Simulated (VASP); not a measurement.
The system is C.

```
C
1.0
    -1.18409    1.18409    1.18409
     1.18409   -1.18409    1.18409
     1.18409    1.18409   -1.18409
C
1
Direct
  0.00000 0.00000 0.00000
```

Base run:

- Program: VASP 6.6.1
- Functional: PBE
- Potentials or basis: VASP PAW PBE potentials, release 64 (C)
- Cutoff: 600 eV
- k mesh: 16 × 16 × 16
- Occupations: fermi-dirac, width 0.03 eV
- Spin: no spin polarisation

Its results: band gap on the k mesh zero (bands 2 and 3 overlap by 14.05 eV); pressure -0.1 GPa.

**Question.** After a change of settings the same cell gave: band gap on the k mesh zero (bands 2 and 3 overlap by 14.16 eV); pressure -7.5 GPa. Which change was it?
A. functional from PBE to LDA; potentials or basis from VASP PAW PBE potentials, release 64 (C) to VASP PAW LDA potentials, release 64 (C)
B. functional from PBE to PBEsol
C. functional from PBE to r2SCAN; cutoff from 600 eV to 580 eV; further incar settings from ALGO = Normal; EDIFF = 1e-06; NBANDS = 8 to ALGO = Normal; EDIFF = 1e-08; NBANDS = 8
D. functional from PBE to r2SCAN; cutoff from 600 eV to 660 eV

**Answer.** B.

PBEsol binds more tightly than PBE, so the same cell stands under less pressure.

Caveats: the cell stands under tension (at least some runs); the PAW data sets were made with another functional, which shifts forces and pressure a little (at least some runs).

Cost: 6 timed runs behind this took 2.2 to 26 s of wall time each (median 3.9 s), on one MPI rank of Intel Xeon 8481C. Among them: PBEsol single point, 2.2 s; LDA single point, 3.3 s; PBE single point, 4 s; r2SCAN single point, 26 s. Launch command: `mpirun -np 1 vasp_std > vasp.out`. Each time covers all that its run computed. The hosts were shared with other jobs, which can slow a run.
